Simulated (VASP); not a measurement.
Set up this calculation in VASP 6.6.1, as the native input.

```
Task                   : single point
Functional             : r2SCAN
Potentials or basis    : VASP PAW PBE potentials, release 64 (Cm, As)
Cutoff                 : 520 eV
k mesh                 : 6 × 6 × 6
Occupations            : gaussian, width 0.05 eV
Spin                   : collinear spin
Starting moments       : [7.48, 0.0] μB
Dipole correction      : no
Further INCAR settings : ALGO = Normal; EDIFF = 1e-06; NBANDS = 22
```

The system is CmAs.

```xyz
2
Lattice="0.0000 3.3623 3.3623 3.3623 0.0000 3.3623 3.3623 3.3623 0.0000" Properties=species:S:1:pos:R:3 pbc="T T T"
Cm    0.0000    0.0000    0.0000
As    1.6812    1.6812    1.6812
```

These files were run (other wordings do the same):

POSCAR

```
CmAs
1.0
    0.0000000000      3.3623356805      3.3623356805
    3.3623356805      0.0000000000      3.3623356805
    3.3623356805      3.3623356805      0.0000000000
Cm As
1 1
Direct
    0.0000000000      0.0000000000      0.0000000000
    0.2500000000      0.2500000000      0.2500000000
```

INCAR.step1

```
SYSTEM = CmAs
PREC = Accurate
ENCUT = 520
ISMEAR = 0
SIGMA = 0.05
LREAL = .False.
LASPH = .True.
NELM = 150
ISPIN = 2
MAGMOM = 7.48 0
LMAXMIX = 6
NBANDS = 22
GGA = PE
ALGO = Normal
EDIFF = 1E-4
LWAVE = .True.
LCHARG = .False.
```

INCAR.step2

```
SYSTEM = CmAs
PREC = Accurate
ENCUT = 520
EDIFF = 1E-6
ISMEAR = 0
SIGMA = 0.05
LREAL = .False.
LASPH = .True.
NELM = 150
ALGO = Normal
ISIF = 2
LWAVE = .False.
LCHARG = .False.
ISPIN = 2
MAGMOM = 7.48 0
LORBIT = 11
LMAXMIX = 6
METAGGA = R2SCAN
LMIXTAU = .True.
NBANDS = 22
ISTART = 1
```

KPOINTS

```
Automatic mesh
0
Gamma
  6 6 6
  0 0 0
```

Potentials or basis: VASP PAW PBE potentials, release 64 (Cm, As).

The run is started by

```sh
$ cat potpaw_PBE.64/Cm/POTCAR potpaw_PBE.64/As/POTCAR > POTCAR
$ cp INCAR.step1 INCAR
$ mpirun -np 1 vasp_std > vasp.out
$ cp INCAR.step2 INCAR
$ mpirun -np 1 vasp_std > vasp.out
```

Results of the run:

```yaml
Pressure: -3.2 GPa
Band_gap_on_the_k_mesh: 1.47 eV
Net_moment: 7.00 μB per cell
Site_moments: Cm +6.60; As -0.08 μB
Valence_electrons_inside_the_program's_atomic_spheres: Cm 16.06; As 2.89
```

Caveat: the magnetic or orbital state may not be the lowest; the cell stands under tension; the PAW data sets were made with another functional, which shifts forces and pressure a little; spin-orbit coupling is left out, which moves the levels of the heavy elements.

Wall time 5 min on 1 thread of AMD EPYC 9R14 (Zen 4) (shared host), peak memory 0.26 GiB.
